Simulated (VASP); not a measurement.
# Co (P6_3/mmc) in VASP: notebook

The runs below take Co through single point, with LDA.

Program: VASP 6.6.1. These are calculated values, not measurements. Logs are shortened: lines on timing, memory, paths and dates and some standing lists are left out, and cuts for length are marked.

**1. The cell of the first run**

Symmetry: P6_3/mmc, No. 194, hexagonal system. The conventional cell has a = 2.427 Å, b = 2.427 Å, c = 3.923 Å, α = 90.00°, β = 90.00°, γ = 120.00°. Co (site symmetry -6m2) has 12 Co at 2.41 to 2.43 Å within 3.2 Å.

**2. Single point, LDA, collinear spin, ferromagnetic start**

File INCAR:

```
PREC     = Accurate       # precision mode
ENCUT    = 690            # plane-wave cutoff, eV
EDIFF    = 1E-6           # SCF threshold, eV
ISMEAR   = 1              # smearing method
SIGMA    = 0.1            # smearing width, eV
LREAL    = False          # projectors in reciprocal space
LASPH    = True           # aspherical terms in the spheres
NELM     = 200            # most SCF steps
ALGO     = Normal         # electronic algorithm
ISIF     = 2              # what is computed and relaxed
LWAVE    = False          # write WAVECAR
LCHARG   = True           # write CHGCAR
ISPIN    = 2              # spin polarisation
MAGMOM   = 1.558 1.558    # initial moments
LORBIT   = 11             # projections on sites
LMAXMIX  = 4              # l up to which the mixer works
LELF     = True           # ELF
LVHAR    = True         
NBANDS   = 28             # bands
GGA_COMPAT= False
```

File KPOINTS:

```
Automatic mesh
0
Gamma
  15 15 8
```

File POSCAR:

```
Co
1.0
    2.4273810165      0.0000000000      0.0000000000
   -1.2136905082      2.1021736250      0.0000000000
    0.0000000000      0.0000000000      3.9230481332
Co
2
Direct
    0.3333333333      0.6666666667      0.2500000000
    0.6666666667      0.3333333333      0.7500000000
```

Potentials or basis: VASP PAW LDA potentials, release 64 (Co_sv).

Launch:

```sh
> cat potpaw_LDA.64/Co_sv/POTCAR > POTCAR
> mpirun -np 1 vasp_std > vasp.out
```

OUTCAR:

```text
PREC = Accurate
   ENCUT = 690
   EDIFF = 1E-6
   ISMEAR = 1
   LREAL = False
   LASPH = True
   NELM = 200
   ISIF = 2
   ISPIN = 2
   LORBIT = 11

 ion  position               nearest neighbor table
   1  0.333  0.667  0.250-   2 2.41   2 2.41   2 2.41   2 2.41   2 2.41   2 2.41
   2  0.667  0.333  0.750-   1 2.41   1 2.41   1 2.41   1 2.41   1 2.41   1 2.41

  LATTYP: Found a hexagonal cell.
 ALAT       =     2.4273810165
 C/A-ratio  =     1.6161649558

  Lattice vectors:

 A1 = (   2.4273810165,   0.0000000000,   0.0000000000)
 A2 = (  -1.2136905082,   2.1021736250,   0.0000000000)
 A3 = (   0.0000000000,   0.0000000000,   3.9230481332)

Analysis of symmetry for initial positions (statically):
=====================================================================
 Subroutine PRICEL returns:
 Original cell was already a primitive cell.

 Routine SETGRP: Setting up the symmetry group for a
 hexagonal supercell.

 Subroutine GETGRP returns: Found 24 space group operations
 (whereof 12 operations were pure point group operations)
 out of a pool of 24 trial point group operations.

The static configuration has the point symmetry D_3d.
 The point group associated with its full space group is D_6h.

Analysis of symmetry for dynamics (positions and initial velocities):
=====================================================================
 Subroutine PRICEL returns:
 Original cell was already a primitive cell.

 Routine SETGRP: Setting up the symmetry group for a
 hexagonal supercell.

 Subroutine GETGRP returns: Found 24 space group operations
 (whereof 12 operations were pure point group operations)
 out of a pool of 24 trial point group operations.

The dynamic configuration has the point symmetry D_3d.
 The point group associated with its full space group is D_6h.

Analysis of structural, dynamic, and magnetic symmetry:
=====================================================================
 Subroutine PRICEL returns:
 Original cell was already a primitive cell.

 Routine SETGRP: Setting up the symmetry group for a
 hexagonal supercell.

 Subroutine GETGRP returns: Found 24 space group operations
 (whereof 12 operations were pure point group operations)
 out of a pool of 24 trial point group operations.

The overall configuration has the point symmetry D_3d.
 The point group associated with its full space group is D_6h.

 Subroutine INISYM returns: Found 24 space group operations
 (whereof 12 operations are pure point group operations),
 and found     1 'primitive' translations

----------------------------------------------------------------------------------------

                                     Primitive cell

  volume of cell :      20.0184

  direct lattice vectors                    reciprocal lattice vectors
     2.427381017  0.000000000  0.000000000     0.411966639  0.237849050  0.000000000
    -1.213690508  2.102173625  0.000000000     0.000000000  0.475698100  0.000000000
     0.000000000  0.000000000  3.923048133     0.000000000  0.000000000  0.254903831

  length of vectors
     2.427381017  2.427381017  3.923048133     0.475698100  0.475698100  0.254903831

  position of ions in fractional coordinates (direct lattice)
     0.333333333  0.666666667  0.250000000
     0.666666667  0.333333333  0.750000000

  ion indices of the primitive-cell ions
   primitive index   ion index
                 1           1
                 2           2

----------------------------------------------------------------------------------------

 KPOINTS: Automatic mesh

Automatic generation of k-mesh.
 Grid dimensions read from file:
 generate k-points for:   15   15    8

 Generating k-lattice:

  Cartesian coordinates                     Fractional coordinates (reciprocal lattice)
     0.027464443  0.015856603  0.000000000     0.066666667  0.000000000  0.000000000
     0.000000000  0.031713207  0.000000000     0.000000000  0.066666667  0.000000000
     0.000000000  0.000000000  0.031862979     0.000000000  0.000000000  0.125000000

  Length of vectors
     0.031713207  0.031713207  0.031862979

  Shift w.r.t. Gamma in fractional coordinates (k-lattice)
     0.000000000  0.000000000  0.000000000

 Subroutine IBZKPT returns following result:
 ===========================================

 Found    135 irreducible k-points:

 Following reciprocal coordinates:
            Coordinates               Weight
  0.000000  0.000000  0.000000      1.000000
  0.066667  0.000000  0.000000      6.000000
  0.133333  0.000000  0.000000      6.000000
  0.200000  0.000000  0.000000      6.000000
  0.266667  0.000000  0.000000      6.000000
  0.333333 -0.000000  0.000000      6.000000
[... 16 lines left out ...]
  0.333333  0.200000  0.000000     12.000000
  0.400000  0.200000  0.000000      6.000000
 [... further k-points ...]
   k-points           NKPTS =    135   k-points in BZ     NKDIM =    135   number of bands    NBANDS=     28
   number of dos      NEDOS =    301   number of ions     NIONS =      2
   total plane-waves  NPLWV =  20736
   dimension x,y,z NGX =    24 NGY =   24 NGZ =   36
   dimension x,y,z NGXF=    48 NGYF=   48 NGZF=   72
   ions per type =               2
   NGX,Y,Z   is equivalent  to a cutoff of  16.44, 16.44, 15.26 a.u.
   NGXF,Y,Z  is equivalent  to a cutoff of  32.87, 32.87, 30.51 a.u.
 SYSTEM =  unknown system
   PREC   = accura    normal or accurate (medium, high low for compatibility)
   ISTART =      0    job   : 0-new  1-cont  2-samecut
   ICHARG =      2    charge: 1-file 2-atom 10-const
   ISPIN  =      2    spin polarized calculation?
   LNONCOLLINEAR =      F non collinear calculations
   LSORBIT =      F    spin-orbit coupling
   LASPH  =      T    aspherical Exc in radial PAW
   ENCUT  =  690.0 eV  50.71 Ry    7.12 a.u.   5.20  5.20  8.40*2*pi/ulx,y,z
   NELM   =    200;   NELMIN=  2; NELMDL= -5     # of ELM steps
   EDIFF  = 0.1E-05   stopping-criterion for ELM
   LREAL  =      F    real-space projection
   EDIFFG = 0.1E-04   stopping-criterion for IOM
   NSW    =      0    number of steps for IOM
   IBRION =     -1    ionic relax: 0-MD 1-quasi-New 2-CG
   NFREE  =      0    steps in history (QN), initial steepest desc. (CG)
   ISIF   =      2    stress and relaxation
   ISYM   =      2    0-nonsym 1-usesym 2-fastsym
   POTIM  = 0.5000    time-step for ionic-motion
   TEBEG  =    0.0;   TEEND  =   0.0 temperature during run
   PSTRESS=    0.0 pullay stress
   NELECT =      34.0000    total number of electrons
   NUPDOWN=      -1.0000    fix difference up-down
   EMIN   =  10.00;   EMAX   =-10.00  energy-range for DOS
   EFERMI =   0.00;   METHOD = LEGACY
   ISMEAR =     1;   SIGMA  =   0.10  broadening in eV -4-tet -1-fermi 0-gaus
   EFERMI_NEDOS =   21; number of points for ismear=-14 and -15
   IALGO  =     38    algorithm
   IMIX   =      4    mixing-type and parameters
     AMIX     =   0.40;   BMIX     =  1.00
     AMIX_MAG =   1.60;   BMIX_MAG =  1.00
  volume/ion in A,a.u.               =      10.01        67.55
  Fermi-wavevector in a.u.,A,eV,Ry     =   1.953250  3.691107 51.908730  3.815184
  Thomas-Fermi vector in A             =   2.980113
   LORBIT       =     11    0 simple, 1 ext, 2 COOP (PROOUT), +10 PAW based schemes
   GGA     = CA    functional components
   LHFCALC =     F    Hartree Fock is set to
   AEXX    =    0.0000 exact exchange contribution
   IVDW    =     0    specifies the selected vdW correction
   LEPSILON=     F    determine dielectric tensor
   LRPA    =     F    only Hartree local field effects (RPA)
 spin polarized calculation
 Methfessel and Paxton  Order N= 1 SIGMA  =   0.10
  energy-cutoff  :      690.00
  volume of cell :       20.02
 maximum number of plane-waves:       839
 NGX is ok and might be reduce to    24

 number of electron      33.9999977 magnetization       3.0090688

 Free energy of the ion-electron system (eV)
  ---------------------------------------------------
  ext. energy  EPLUGINS =         0.00000000
  ---------------------------------------------------
  free energy    TOTEN  =       -16.35338495 eV

  energy without entropy =      -16.35299101  energy(sigma->0) =      -16.35325364

 E-fermi :  12.8566     XC(G=0): -14.8412

 val. band max:       12.8537869754   @ k =   0.2000   0.2000   0.0000
 cond. band min:      12.8592931804   @ k =   0.1333   0.0000   0.2500
 fundamental gap:      0.0055062050
 Fermi energy:        12.8565732119

 spin component 1

 k-point     1 :       0.0000    0.0000    0.0000
  band No.  band energies     occupation
      1     -82.0511      1.00000
      2     -81.9653      1.00000
      3     -46.0684      1.00000
      4     -45.6778      1.00000
      5     -45.6778      1.00000
      6     -45.6144      1.00000
[... 20 lines left out ...]
     27      39.8921      0.00000
     28      39.8921      0.00000

 k-point     2 :       0.0667    0.0000    0.0000
  band No.  band energies     occupation
      1     -82.0480      1.00000
      2     -81.9639      1.00000
      3     -46.0620      1.00000
      4     -45.6914      1.00000
      5     -45.6822      1.00000
      6     -45.6271      1.00000
[... 20 lines left out ...]
     27      41.7119      0.00000
     28      41.8409      0.00000

 k-point     3 :       0.1333    0.0000    0.0000
  band No.  band energies     occupation
      1     -82.0392      1.00000
      2     -81.9600      1.00000
      3     -46.0436      1.00000
      4     -45.7311      1.00000
      5     -45.6949      1.00000
      6     -45.6677      1.00000
[... 616 lines left out ...]
      3     -45.9600      1.00000
      4     -45.9015      1.00000
      5     -45.8560      1.00000
      6     -45.8216      1.00000
[... 20 lines left out ...]
     27      33.5335      0.00000
     28      43.0544      0.00000

 k-point    24 :       0.4000    0.2000    0.0000
  band No.  band energies     occupation
      1     -81.9607      1.00000
      2     -81.9433      1.00000
      3     -45.9701      1.00000
      4     -45.8998      1.00000
      5     -45.8395      1.00000
      6     -45.8356      1.00000
[... 20 lines left out ...]
     27      33.3572      0.00000
     28      42.9852      0.00000

 [... further k-points ...]

 spin component 2

 k-point     1 :       0.0000    0.0000    0.0000
  band No.  band energies     occupation
      1     -80.2875      1.00000
      2     -80.1966      1.00000
      3     -44.3733      1.00000
      4     -43.9685      1.00000
      5     -43.9685      1.00000
      6     -43.8998      1.00000
[... 20 lines left out ...]
     27      40.3524      0.00000
     28      40.3524      0.00000

 k-point     2 :       0.0667    0.0000    0.0000
  band No.  band energies     occupation
      1     -80.2842      1.00000
      2     -80.1951      1.00000
      3     -44.3663      1.00000
      4     -43.9831      1.00000
      5     -43.9732      1.00000
      6     -43.9150      1.00000
[... 20 lines left out ...]
     27      41.9639      0.00000
     28      42.1622      0.00000

 k-point     3 :       0.1333    0.0000    0.0000
  band No.  band energies     occupation
      1     -80.2749      1.00000
      2     -80.1909      1.00000
      3     -44.3465      1.00000
      4     -44.0257      1.00000
      5     -43.9868      1.00000
      6     -43.9585      1.00000
[... 616 lines left out ...]
      3     -44.2715      1.00000
      4     -44.2084      1.00000
      5     -44.1449      1.00000
      6     -44.1226      1.00000
[... 20 lines left out ...]
     27      33.9409      0.00000
     28      43.4614      0.00000

 k-point    24 :       0.4000    0.2000    0.0000
  band No.  band energies     occupation
      1     -80.1916      1.00000
      2     -80.1732      1.00000
      3     -44.2823      1.00000
      4     -44.2065      1.00000
      5     -44.1375      1.00000
      6     -44.1272      1.00000
[... 20 lines left out ...]
     27      33.7613      0.00000
     28      43.3961      0.00000

 [... further k-points ...]
[... 5 lines left out ...]
  --------------------------------------------------------------------------------------
  -------------------------------------------------------------------------------------
  Total       -0.1078749     -0.1078749     -0.2279759     -0.0000000     -0.0000000     -0.0000000
  in kB       -8.6337794     -8.6337794    -18.2460710     -0.0000000     -0.0000000     -0.0000000
  external PRESSURE =     -11.8378766 kB  Pullay stress =       0.0000000 kB

 VOLUME and BASIS-vectors are now :
 -----------------------------------------------------------------------------
  energy-cutoff  :      690.00
  volume of cell :       20.02
      direct lattice vectors                 reciprocal lattice vectors
     2.427381017  0.000000000  0.000000000     0.411966639  0.237849050  0.000000000
    -1.213690508  2.102173625  0.000000000     0.000000000  0.475698100  0.000000000
     0.000000000  0.000000000  3.923048133     0.000000000  0.000000000  0.254903831

 POSITION                                       TOTAL-FORCE (eV/Angst)
 -----------------------------------------------------------------------------------
     -0.00000      1.40145      0.98076        -0.000000      0.000000      0.000000
      1.21369      0.70072      2.94229         0.000000     -0.000000      0.000000
 -----------------------------------------------------------------------------------
    total drift:                               -0.000000      0.000000     -0.000000

  FREE ENERGIE OF THE ION-ELECTRON SYSTEM (eV)
  ---------------------------------------------------
  free  energy   TOTEN  =       -16.3533849476 eV

  energy  without entropy=      -16.3529910137  energy(sigma->0) =      -16.35325364

 total charge

# of ion       s       p       d       tot
------------------------------------------
    1        2.264   6.139   6.733  15.137
    2        2.264   6.139   6.733  15.137
--------------------------------------------------
tot          4.529  12.278  13.466  30.273

 magnetization (x)

# of ion       s       p       d       tot
------------------------------------------
    1       -0.005  -0.010   1.550   1.534
    2       -0.005  -0.010   1.550   1.534
--------------------------------------------------
tot         -0.010  -0.021   3.100   3.069
```

Wall time 2 min (1 thread of Intel Xeon Platinum 8488C (Sapphire Rapids), shared host); peak memory 0.25 GiB.

Results:

- Free energy: -16.3534 eV
- Pressure: -1.2 GPa
- Net moment: 3.01 μB per cell
- Site moments: Co +1.53 μB
- Valence electrons inside the program's atomic spheres: Co 15.14

Stress tensor (GPa, compression positive):
```
-0.86  0.00  0.00
 0.00 -0.86  0.00
 0.00  0.00 -1.82
```

**3. Single point, LDA**

This run uses another cell than the first one, of 9.64 Å³/atom.

File INCAR:

```
  ALGO = Normal
  EDIFF = 1E-6
  ENCUT = 600
  GGA = CA
  GGA_COMPAT = False
  ISIF = 2
  ISMEAR = 1
  LASPH = True
  LCHARG = True
  LELF = True
  LREAL = False
  LVHAR = True
  LWAVE = False
  NBANDS = 16
  NELM = 120
  PREC = Accurate
  SIGMA = 0.3
```

File KPOINTS:

```
k-points
0
Gamma
  15 15 8
```

File POSCAR:

```
Co
1.0
    2.3995686430      0.0000000000      0.0000000000
   -1.1997843215      2.0780874030      0.0000000000
    0.0000000000      0.0000000000      3.8656883379
Co
2
Direct
    0.3333333333      0.6666666667      0.2500000000
    0.6666666667      0.3333333333      0.7500000000
```

Potentials or basis: VASP PAW LDA potentials, release 64 (Co).

Launch:

```sh
> cat potpaw_LDA.64/Co/POTCAR > POTCAR
> mpirun -np 1 vasp_std > vasp.out
```

Run time: 26 s. Hardware: 1 thread of Intel Xeon 8481C, shared host; peak memory 0.16 GiB.

The run converged. Its results:

- Free energy: -16.0795 eV
- Pressure: -1.9 GPa
- Band gap on the k mesh: zero (bands 9 and 10 overlap by 1.74 eV)

Stress tensor (GPa, compression positive):
```
-1.98  0.00  0.00
 0.00 -1.98  0.00
 0.00  0.00 -1.79
```

Levels at points of the mesh, in eV from the Fermi level:
```
           k point  band 6  band 7  band 8  band 9  band 10  band 11  band 12  band 13
(0.00, 0.00, 0.00)   -1.71   -1.71   -1.29   -1.29    -0.07     0.11     0.11     7.94
(0.00, 0.00, 0.50)   -2.21   -2.21   -2.21   -0.27    -0.27    -0.27    -0.27    16.71
```

Caveat: the run has no spin polarisation.
